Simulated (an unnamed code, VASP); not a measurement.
## One calculation of GaGe3, two programs

Contents of INCAR:

```
SYSTEM = GaGe3
PREC = Accurate
ENCUT = 520
EDIFF = 1E-6
ISMEAR = -1
SIGMA = 0.05
LREAL = .False.
LASPH = .True.
NELM = 80
ALGO = Normal
ISIF = 2
LWAVE = .False.
LCHARG = .True.
GGA = PE
LELF = .True.
LVHAR = .True.
NBANDS = 65
```

The input KPOINTS:

```
regular mesh
0
Gamma
  5 5 5
  0 0 0
```

POSCAR

```
GaGe3
1.0
    5.9850359054      0.0000000000      0.0000000000
   -2.9925179527      5.1831931366      0.0000000000
    0.0000000000      0.0000000000      5.0349520000
Ge Ga
6 2
Direct
    0.1635615050      0.3271230100      0.2500000000
    0.1635615050      0.8364384950      0.2500000000
    0.6728769900      0.8364384950      0.2500000000
    0.8364384950      0.6728769900      0.7500000000
    0.8364384950      0.1635615050      0.7500000000
    0.3271230100      0.1635615050      0.7500000000
    0.3333333333      0.6666666667      0.7500000000
    0.6666666667      0.3333333333      0.2500000000
```

Contents of input.yaml:

```yaml
crystal:
  lattice:
    - [5.9850359054, 0.0, 0.0]
    - [-2.9925179527, 5.1831931366, 0.0]
    - [0.0, 0.0, 5.034952]
  atoms:
    - { symbol: Ge, position: [0.163561505, 0.32712301, 0.25] }
    - { symbol: Ge, position: [0.163561505, 0.836438495, 0.25] }
    - { symbol: Ge, position: [0.67287699, 0.836438495, 0.25] }
    - { symbol: Ge, position: [0.836438495, 0.67287699, 0.75] }
    - { symbol: Ge, position: [0.836438495, 0.163561505, 0.75] }
    - { symbol: Ge, position: [0.32712301, 0.163561505, 0.75] }
    - { symbol: Ga, position: [0.3333333333, 0.6666666667, 0.75] }
    - { symbol: Ga, position: [0.6666666667, 0.3333333333, 0.25] }
hamiltonian:
  xc: pbe
  pseudopotentials: { kind: paw }
kpoints:
  mp_grid: { grid: [5, 5, 5] }
scf:
  occupations: { method: fermi_dirac, width: 0.05 }
output:
  forces: true
  stress: true
  eigenvalues: true
  write_density: true
  write_potential: true
  elf: true
  volumetric_format: npy
```

Alike in both runs: task single point; functional PBE; k mesh 5 × 5 × 5; occupations fermi-dirac, width 0.05 eV; no spin polarisation.

```csv
,VASP,unnamed code
version,VASP 6.6.1,unnamed code
potentials or method,"VASP PAW PBE potentials, release 64 (Ge_d, Ga_d)",unnamed-code PAW
plane-wave cutoff (eV),520,420
valence electrons in the cell,110,110
```

|  | VASP | unnamed code | unnamed code less VASP |
| --- | --- | --- | --- |
| gap on the k mesh at the Fermi level (eV) | none | none | - |
| pressure (GPa) | -0.8 | -0.8 | 0.00 |
| traceless stress, the component that is largest in VASP (GPa) | 0.08 | 0.08 | +0.003 |
| rms of the force components (eV/Å) | 0.089 | 0.088 | -0.0010 |

Atom by atom the forces differ by 0.001 eV/Å (rms over components). A gap of «none» marks a metal or a gap that the smearing closes.

Time and hardware:

- unnamed code: 2.7 s of wall time on 4 threads of an Arm Neoverse V2, started by `dft run input.yaml --threads 4 --pin off --max-ram 10240MiB --backend cpu --events-out ev --progress --plain --runs-dir out`.

Each time is that of a single run on a host shared with other jobs, which can slow it. A run may also have computed things that aren't shown. The unnamed code was a development build.
